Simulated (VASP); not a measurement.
# ZnS in VASP: notebook

ZnS is run at these levels: PBE+D3(BJ); tasks: single point, relaxation of the atoms.

Everything below comes from runs of VASP 6.6.1. Logs are shortened: lines on timing, memory, paths and dates and some standing lists are left out, and cuts for length are marked.

## (1) The cell of the first run

The cell holds a slab with vacuum, 4 atoms: a = 3.870 Å, b = 3.870 Å, c = 32.607 Å, α = 90.00°, β = 90.00°, γ = 120.00°.

## (2) Single point, PBE+D3(BJ)

INCAR reads:

```
SYSTEM = ZnS
PREC     = Accurate       ! precision mode
ENCUT    = 520            ! plane-wave cutoff, eV
EDIFF    = 1E-6           ! SCF threshold, eV
ISMEAR   = 0              ! smearing method
SIGMA    = 0.02           ! smearing width, eV
LREAL    = .False.        ! projectors in reciprocal space
LASPH    = .True.         ! aspherical terms in the spheres
NELM     = 100            ! most SCF steps
ALGO     = Normal         ! electronic algorithm
ISIF     = 2              ! what is computed and relaxed
LWAVE    = .False.        ! write WAVECAR
LCHARG   = .True.         ! write CHGCAR
LDIPOL   = .True.       
IDIPOL   = 3            
DIPOL    = 0.5 0.5 0.500
GGA      = PE             ! functional
IVDW     = 12             ! dispersion correction
LELF     = .True.         ! ELF
LVHAR    = .True.       
LVACPOTAV= .True.       
NBANDS   = 26             ! bands
```

KPOINTS reads:

```
regular mesh
0
Gamma
  6 6 1
  0 0 0
```

POSCAR reads:

```
ZnS
1.0
    3.8699331670      0.0000000000      0.0000000000
   -1.9349665835      3.3514604335      0.0000000000
    0.0000000000      0.0000000000     32.6074588699
Zn S
2 2
Direct
    0.3333333333      0.6666666667      0.4467819879
    0.3333333333      0.6666666667      0.5532194937
    0.6666666667      0.3333333333      0.4458458210
    0.0000000000      0.0000000000      0.5541526973
```

Potentials or basis: VASP PAW PBE potentials, release 64 (Zn, S).

The run is started by

```sh
$ cat potpaw_PBE.64/Zn/POTCAR potpaw_PBE.64/S/POTCAR > POTCAR
$ mpirun -np 1 vasp_std > vasp.out
```

OUTCAR:

```text
SYSTEM = ZnS
   PREC = Accurate
   ENCUT = 520
   EDIFF = 1E-6
   ISMEAR = 0
   LREAL = .False.
   LASPH = .True.
   NELM = 100
   ISIF = 2
   GGA = PE
   IVDW = 12
 IVDW          = 12

 ion  position               nearest neighbor table
   1  0.333  0.667  0.447-   3 2.23   3 2.23   3 2.23
   2  0.333  0.667  0.553-   4 2.23   4 2.23   4 2.23
   3  0.667  0.333  0.446-   1 2.23   1 2.23   1 2.23
   4  0.000  0.000  0.554-   2 2.23   2 2.23   2 2.23

  LATTYP: Found a hexagonal cell.
 ALAT       =     3.8699331670
 C/A-ratio  =     8.4258454766

  Lattice vectors:

 A1 = (   3.8699331670,   0.0000000000,   0.0000000000)
 A2 = (  -1.9349665835,   3.3514604335,   0.0000000000)
 A3 = (   0.0000000000,   0.0000000000,  32.6074588699)

Analysis of symmetry for initial positions (statically):
=====================================================================
 Subroutine PRICEL returns:
 Original cell was already a primitive cell.

 Routine SETGRP: Setting up the symmetry group for a
 hexagonal supercell.

 Subroutine GETGRP returns: Found 12 space group operations
 (whereof  6 operations were pure point group operations)
 out of a pool of 24 trial point group operations.

The static configuration has the point symmetry C_3v.
 The point group associated with its full space group is D_3d.

Analysis of symmetry for dynamics (positions and initial velocities):
=====================================================================
 Subroutine PRICEL returns:
 Original cell was already a primitive cell.

 Routine SETGRP: Setting up the symmetry group for a
 hexagonal supercell.

 Subroutine GETGRP returns: Found 12 space group operations
 (whereof  6 operations were pure point group operations)
 out of a pool of 24 trial point group operations.

The dynamic configuration has the point symmetry C_3v.
 The point group associated with its full space group is D_3d.

 Subroutine INISYM returns: Found 12 space group operations
 (whereof  6 operations are pure point group operations),
 and found     1 'primitive' translations

----------------------------------------------------------------------------------------

                                     Primitive cell

  volume of cell :     422.9164

  direct lattice vectors                    reciprocal lattice vectors
     3.869933167  0.000000000  0.000000000     0.258402395  0.149188692  0.000000000
    -1.934966584  3.351460433  0.000000000     0.000000000  0.298377385  0.000000000
     0.000000000  0.000000000 32.607458870     0.000000000  0.000000000  0.030667830

  length of vectors
     3.869933167  3.869933167 32.607458870     0.298377385  0.298377385  0.030667830

  position of ions in fractional coordinates (direct lattice)
     0.333333333  0.666666667  0.446781988
     0.333333333  0.666666667  0.553219494
     0.666666667  0.333333333  0.445845821
     0.000000000  0.000000000  0.554152697

  ion indices of the primitive-cell ions
   primitive index   ion index
                 1           1
                 2           2
                 3           3
                 4           4

----------------------------------------------------------------------------------------

 KPOINTS: regular mesh

Automatic generation of k-mesh.
 Grid dimensions read from file:
 generate k-points for:    6    6    1

 Generating k-lattice:

  Cartesian coordinates                     Fractional coordinates (reciprocal lattice)
     0.043067066  0.024864782  0.000000000     0.166666667  0.000000000  0.000000000
     0.000000000  0.049729564  0.000000000     0.000000000  0.166666667  0.000000000
     0.000000000  0.000000000  0.030667830     0.000000000  0.000000000  1.000000000

  Length of vectors
     0.049729564  0.049729564  0.030667830

  Shift w.r.t. Gamma in fractional coordinates (k-lattice)
     0.000000000  0.000000000  0.000000000

 Subroutine IBZKPT returns following result:
 ===========================================

 Found      7 irreducible k-points:

 Following reciprocal coordinates:
            Coordinates               Weight
  0.000000  0.000000  0.000000      1.000000
  0.166667  0.000000  0.000000      6.000000
  0.333333  0.000000  0.000000      6.000000
  0.500000  0.000000  0.000000      3.000000
  0.166667  0.166667  0.000000      6.000000
  0.333333  0.166667  0.000000     12.000000
  0.333333  0.333333  0.000000      2.000000
   k-points           NKPTS =      7   k-points in BZ     NKDIM =      7   number of bands    NBANDS=     26
   number of dos      NEDOS =    301   number of ions     NIONS =      4
   total plane-waves  NPLWV = 225000
   dimension x,y,z NGX =    30 NGY =   30 NGZ =  250
   dimension x,y,z NGXF=    60 NGYF=   60 NGZF=  500
   ions per type =               2   2
   NGX,Y,Z   is equivalent  to a cutoff of  12.89, 12.89, 12.75 a.u.
   NGXF,Y,Z  is equivalent  to a cutoff of  25.78, 25.78, 25.49 a.u.
 SYSTEM =  ZnS
   PREC   = accura    normal or accurate (medium, high low for compatibility)
   ISTART =      0    job   : 0-new  1-cont  2-samecut
   ICHARG =      2    charge: 1-file 2-atom 10-const
   ISPIN  =      1    spin polarized calculation?
   LNONCOLLINEAR =      F non collinear calculations
   LSORBIT =      F    spin-orbit coupling
   LASPH  =      T    aspherical Exc in radial PAW
   ENCUT  =  520.0 eV  38.22 Ry    6.18 a.u.   7.20  7.20 60.63*2*pi/ulx,y,z
   NELM   =    100;   NELMIN=  2; NELMDL= -5     # of ELM steps
   EDIFF  = 0.1E-05   stopping-criterion for ELM
   LREAL  =      F    real-space projection
   EDIFFG = 0.1E-04   stopping-criterion for IOM
   NSW    =      0    number of steps for IOM
   IBRION =     -1    ionic relax: 0-MD 1-quasi-New 2-CG
   NFREE  =      0    steps in history (QN), initial steepest desc. (CG)
   ISIF   =      2    stress and relaxation
   ISYM   =      2    0-nonsym 1-usesym 2-fastsym
   POTIM  = 0.5000    time-step for ionic-motion
   TEBEG  =    0.0;   TEEND  =   0.0 temperature during run
   PSTRESS=    0.0 pullay stress
   NELECT =      36.0000    total number of electrons
   NUPDOWN=      -1.0000    fix difference up-down
   EMIN   =  10.00;   EMAX   =-10.00  energy-range for DOS
   EFERMI =   0.00;   METHOD = LEGACY
   ISMEAR =     0;   SIGMA  =   0.02  broadening in eV -4-tet -1-fermi 0-gaus
   EFERMI_NEDOS =   21; number of points for ismear=-14 and -15
   IALGO  =     38    algorithm
   IMIX   =      4    mixing-type and parameters
     AMIX     =   0.40;   BMIX     =  1.00
     AMIX_MAG =   1.60;   BMIX_MAG =  1.00
  volume/ion in A,a.u.               =     105.73       713.50
  Fermi-wavevector in a.u.,A,eV,Ry     =   0.720152  1.360890  7.056238  0.518619
  Thomas-Fermi vector in A             =   1.809531
   LORBIT       =      0    0 simple, 1 ext, 2 COOP (PROOUT), +10 PAW based schemes
   GGA     = PE    functional components
   LHFCALC =     F    Hartree Fock is set to
   AEXX    =    0.0000 exact exchange contribution
   IVDW    =    12    specifies the selected vdW correction
   LEPSILON=     F    determine dielectric tensor
   LRPA    =     F    only Hartree local field effects (RPA)
 non-spin polarized calculation
 Gauss-broadening in eV      SIGMA  =   0.02
  energy-cutoff  :      520.00
  volume of cell :      422.92
 maximum number of plane-waves:     11445
 NGX is ok and might be reduce to    30
   NGX = 15   NGY = 15   NGZ =121

 dipolmoment           0.000000      0.000000     -0.000000 electrons x Angstroem

 number of electron      36.0000014 magnetization

 dipolmoment           0.000000      0.000000      0.000652 electrons x Angstroem

 Free energy of the ion-electron system (eV)
  ---------------------------------------------------
  ext. energy  EPLUGINS =         0.00000000
  ---------------------------------------------------
  free energy    TOTEN  =       -12.73547605 eV

  energy without entropy =      -12.73547605  energy(sigma->0) =      -12.73547605

 E-fermi :  -4.5305     XC(G=0):  -2.2319

 val. band max:       -4.6459052498   @ k =   0.0000   0.0000   0.0000
 cond. band min:      -2.3277997597   @ k =   0.0000   0.0000   0.0000
 fundamental gap:      2.3181054901
 Fermi energy:        -4.5305033107

 k-point     1 :       0.0000    0.0000    0.0000
  band No.  band energies     occupation
      1     -16.8966      2.00000
      2     -16.7282      2.00000
      3     -10.9411      2.00000
      4     -10.9411      2.00000
      5     -10.9273      2.00000
      6     -10.9273      2.00000
[... 18 lines left out ...]
     25       2.0998      0.00000
     26       2.3074      0.00000

 k-point     2 :       0.1667    0.0000    0.0000
  band No.  band energies     occupation
      1     -16.7292      2.00000
      2     -16.5766      2.00000
      3     -10.9389      2.00000
      4     -10.9264      2.00000
      5     -10.8612      2.00000
      6     -10.8486      2.00000
[... 18 lines left out ...]
     25       2.0383      0.00000
     26       2.2138      0.00000

 k-point     3 :       0.3333    0.0000    0.0000
  band No.  band energies     occupation
      1     -16.3495      2.00000
      2     -16.2483      2.00000
      3     -10.8521      2.00000
      4     -10.8455      2.00000
      5     -10.6820      2.00000
      6     -10.6736      2.00000
[... 18 lines left out ...]
     25       2.9495      0.00000
     26       3.3680      0.00000

 k-point     4 :       0.5000    0.0000    0.0000
  band No.  band energies     occupation
      1     -16.1201      2.00000
      2     -16.0799      2.00000
      3     -10.7119      2.00000
      4     -10.7048      2.00000
      5     -10.5797      2.00000
      6     -10.5752      2.00000
[... 18 lines left out ...]
     25       3.8488      0.00000
     26       4.5181      0.00000

 k-point     5 :       0.1667    0.1667    0.0000
  band No.  band energies     occupation
      1     -16.4529      2.00000
      2     -16.3338      2.00000
      3     -10.9037      2.00000
      4     -10.8978      2.00000
      5     -10.7139      2.00000
      6     -10.7050      2.00000
[... 18 lines left out ...]
     25       2.4215      0.00000
     26       2.6602      0.00000

 k-point     6 :       0.3333    0.1667    0.0000
  band No.  band energies     occupation
      1     -16.1320      2.00000
      2     -16.0776      2.00000
      3     -10.7804      2.00000
      4     -10.7715      2.00000
      5     -10.5493      2.00000
      6     -10.5421      2.00000
[... 18 lines left out ...]
     25       3.8888      0.00000
     26       3.9540      0.00000

 k-point     7 :       0.3333    0.3333    0.0000
  band No.  band energies     occupation
      1     -16.0076      2.00000
      2     -16.0031      2.00000
      3     -10.7353      2.00000
      4     -10.7156      2.00000
      5     -10.5168      2.00000
      6     -10.5123      2.00000
[... 18 lines left out ...]
     25       4.0804      0.00000
     26       4.0835      0.00000

------------------------ aborting loop because EDIFF is reached ----------------------------------------

 vacuum level on the upper side and lower side of the slab       (xc-potential included)        -0.123        -0.129

 Edisp (eV)   -0.76024

 E8    (eV) :    -0.3120

  FORCE on cell =-STRESS in cart. coord.  units (eV):
  Direction    XX          YY          ZZ          XY          YZ          ZX
  --------------------------------------------------------------------------------------
  -------------------------------------------------------------------------------------
  Total      -0.06113    -0.06113    -0.00723     0.00000     0.00000     0.00000
  in kB      -0.23158    -0.23158    -0.02739     0.00000     0.00000     0.00000
  external pressure =       -0.16 kB  Pullay stress =        0.00 kB

 VOLUME and BASIS-vectors are now :
 -----------------------------------------------------------------------------
  energy-cutoff  :      520.00
  volume of cell :      422.92
      direct lattice vectors                 reciprocal lattice vectors
     3.869933167  0.000000000  0.000000000     0.258402395  0.149188692  0.000000000
    -1.934966584  3.351460433  0.000000000     0.000000000  0.298377385  0.000000000
     0.000000000  0.000000000 32.607458870     0.000000000  0.000000000  0.030667830

 POSITION                                       TOTAL-FORCE (eV/Angst)
 -----------------------------------------------------------------------------------
     -0.00000      2.23431     14.56843        -0.000000      0.000000      0.000704
     -0.00000      2.23431     18.03908         0.000000      0.000000     -0.000704
      1.93497      1.11715     14.53790        -0.000000     -0.000000     -0.003240
      0.00000      0.00000     18.06951        -0.000000     -0.000000      0.003240
 -----------------------------------------------------------------------------------
    total drift:                               -0.000000      0.000000      0.118116

  FREE ENERGIE OF THE ION-ELECTRON SYSTEM (eV)
  ---------------------------------------------------
  free  energy   TOTEN  =       -13.4957181920 eV

  energy  without entropy=      -13.4957181920  energy(sigma->0) =      -13.49571819

 vacuum level on the upper side and lower side of the slab         1.441         1.432
```

Run time: 3.6 min. Hardware: 1 thread of AMD EPYC 7R43 (Zen 3), shared host; peak memory 0.47 GiB.

Results:

```
Free energy                            : -13.4957 eV
Largest force                          : 0.003 eV/Å
Band gap on the k mesh                 : 2.32 eV, direct
Dispersion energy per atom             : -0.190 eV
Ionisation potential of the upper face : 6.09 eV
```

Forces on the atoms (eV/Å):
```
Zn   0.000  0.000  0.001
Zn   0.000  0.000 -0.001
S    0.000  0.000 -0.003
S    0.000  0.000  0.003
```

## (3) Relaxation of the atoms, PBE+D3(BJ)

INCAR reads:

```
ALGO = Normal
DIPOL = 0.5 0.5 0.500
EDIFF = 1E-7
EDIFFG = -0.01
ENCUT = 520
GGA = PE
IBRION = 2
IDIPOL = 3
ISIF = 2
ISMEAR = 0
IVDW = 12
LASPH = True
LCHARG = False
LDIPOL = True
LREAL = False
LWAVE = False
NELM = 100
NSW = 70
PREC = Accurate
SIGMA = 0.02
```

KPOINTS reads:

```
k-points
0
Gamma
  6 6 1
```

POSCAR reads:

```
ZnS
1.0
    3.8699331670      0.0000000000      0.0000000000
   -1.9349665835      3.3514604335      0.0000000000
    0.0000000000      0.0000000000     32.6074588699
Zn S
2 2
Selective dynamics
Direct
    0.3333333333      0.6666666667      0.4493980808  F F T
    0.3333333333      0.6666666667      0.5506591061  F F T
    0.6666666667      0.3333333333      0.4493408939  T T T
    0.0000000000      0.0000000000      0.5506019192  T T T
```

Potentials or basis: VASP PAW PBE potentials, release 64 (Zn, S).

The run is started by

```sh
$ cat potpaw_PBE.64/Zn/POTCAR potpaw_PBE.64/S/POTCAR > POTCAR
$ mpirun -np 1 vasp_std > vasp.out
```

It took 21 min on 1 thread of AMD EPYC 7R43 (Zen 3), shared host; peak memory 0.5 GiB.

The run converged. Its results:

```yaml
Free_energy: -13.4957 eV
Energy_gained_by_relaxing: 2.9 meV/atom
Ionic_steps: 10
Band_gap_on_the_k_mesh: 2.32 eV, direct
Dispersion_energy_per_atom: -0.190 eV
```

The path:
| step | energy change (eV) | largest force on free atoms (eV/Å) | pressure (GPa) |
| --- | --- | --- | --- |
| 1 | 0.0000 | 0.0812 | 0.04 |
| 2 | -0.0007 | 0.0780 | 0.04 |
| 3 | -0.0028 | 0.0687 | 0.03 |
| 4 | -0.0061 | 0.0506 | 0.02 |
| 5 | -0.0101 | 0.0175 | 0.00 |
| 6 | -0.0093 | 0.0399 | -0.05 |
| 7 | -0.0111 | 0.0171 | -0.02 |
| 8 | -0.0111 | 0.0171 | -0.02 |
| 9 | -0.0113 | 0.0140 | -0.02 |
| 10 | -0.0116 | 0.0012 | -0.02 |

Final structure:
```cif
data_structure
_symmetry_space_group_name_H-M 'P 1'
_symmetry_Int_Tables_number 1
_cell_length_a 3.8699
_cell_length_b 3.8699
_cell_length_c 32.6075
_cell_angle_alpha 90.000
_cell_angle_beta 90.000
_cell_angle_gamma 120.000
_cell_volume 422.92
loop_
_atom_site_label
_atom_site_type_symbol
_atom_site_fract_x
_atom_site_fract_y
_atom_site_fract_z
_atom_site_occupancy
Zn1 Zn 0.33333 0.66667 0.44687 1
Zn2 Zn 0.33333 0.66667 0.55314 1
S1 S 0.66667 0.33333 0.44575 1
S2 S 0.00000 0.00000 0.55424 1
```

Levels at points of the mesh, in eV from the valence-band top:
| k point | band 14 | band 15 | band 16 | band 17 | band 18 | band 19 | band 20 | band 21 | band 22 |
| --- | --- | --- | --- | --- | --- | --- | --- | --- | --- |
| (0.00, 0.00, 0.00) | -0.99 | -0.01 | -0.01 | 0.00 | 0.00 | 2.32 | 3.08 | 5.61 | 5.62 |
| (0.50, 0.00, 0.00) | -4.06 | -1.62 | -1.44 | -0.41 | -0.27 | 3.49 | 4.23 | 4.53 | 5.84 |
